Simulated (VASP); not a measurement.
Write the native input for VASP 6.6.1 that does the following.

```
Task                   : single point
Functional             : PBE
Potentials or basis    : VASP PAW PBE potentials, release 64 (O, C)
Cutoff                 : 520 eV
k mesh                 : 1 × 1 × 1
Occupations            : fermi-dirac, width 0.05 eV
Spin                   : no spin polarisation
Dipole correction      : no
Further INCAR settings : LREAL = Auto; ALGO = Normal; EDIFF = 1e-06; NBANDS = 78
```

The structure of CO lies in POSCAR:

```
CO
1.0
    8.8620950000      0.0000000000      0.0000000000
    0.0000000000      8.8620950000      0.0000000000
    0.0000000000      0.0000000000      8.8620950000
O C
12 12
Direct
    0.1065098038      0.3540923450     -0.0406563008
    0.4579955417      0.1395155434      0.5947465018
    0.8078902336      0.2198464359      0.9767667803
    0.7929614837      0.6477700815      0.8965261600
    0.5687368506      0.1202763004      0.2778124134
    0.4964627439      0.5463719358      0.7217367902
    0.1478769975      0.0997506797      0.2688980427
    0.5075097931      0.5307999971      0.1974702370
    0.4396815877      0.8465831161     -0.0181334098
    0.9162167636      0.5164692999      0.5842410852
    1.0559015673      0.9263385238      0.7132173600
    0.1889169547      0.7994272235      0.3598020558
    0.1546925417      0.4402570724      0.0328928995
    0.3265480679      0.1152097783      0.6194923435
    0.7575973853      0.2402366483      0.8582507861
    0.7885268664      0.7416756422      0.9859519673
    0.4938335687      0.0383430780      0.2171044206
    0.5048016299      0.6473638570      0.6421055067
    0.1540267849      0.1277237493      0.3944552614
    0.4541589771      0.4369282884      0.1335463003
    0.4444998615      0.8736196125     -0.1441081370
    0.8212166536      0.4620465025      0.5194257114
    1.0707626131      0.9440205730      0.8378718576
    0.2493315632      0.7027683635      0.3043524133
```

One way to write it, as run:

INCAR

```
ALGO     = Normal         # electronic algorithm
EDIFF    = 1E-6           # SCF threshold, eV
ENCUT    = 520            # plane-wave cutoff, eV
GGA      = PE             # functional
ISIF     = 2              # what is computed and relaxed
ISMEAR   = -1             # smearing method
LASPH    = True           # aspherical terms in the spheres
LCHARG   = False          # write CHGCAR
LREAL    = Auto         
LWAVE    = False          # write WAVECAR
NBANDS   = 78             # bands
NELM     = 60             # most SCF steps
PREC     = Accurate       # precision mode
SIGMA    = 0.05           # smearing width, eV
```

KPOINTS

```
k-points
0
Gamma
  1 1 1
```

Potentials or basis: VASP PAW PBE potentials, release 64 (O, C).

Command:

```bash
$ cat potpaw_PBE.64/O/POTCAR potpaw_PBE.64/C/POTCAR > POTCAR
$ mpirun -np 1 vasp_gam > vasp.out
```

It gave:

| Item | Value |
| --- | --- |
| Pressure | 1.8 GPa |
| Largest force | 7.181 eV/Å |

Caveat: the k points lie up to 0.71 Å⁻¹ apart.

Wall time 94 s on 1 thread of Oxide Virtual Turin-like Processor (shared host), peak memory 0.61 GiB.
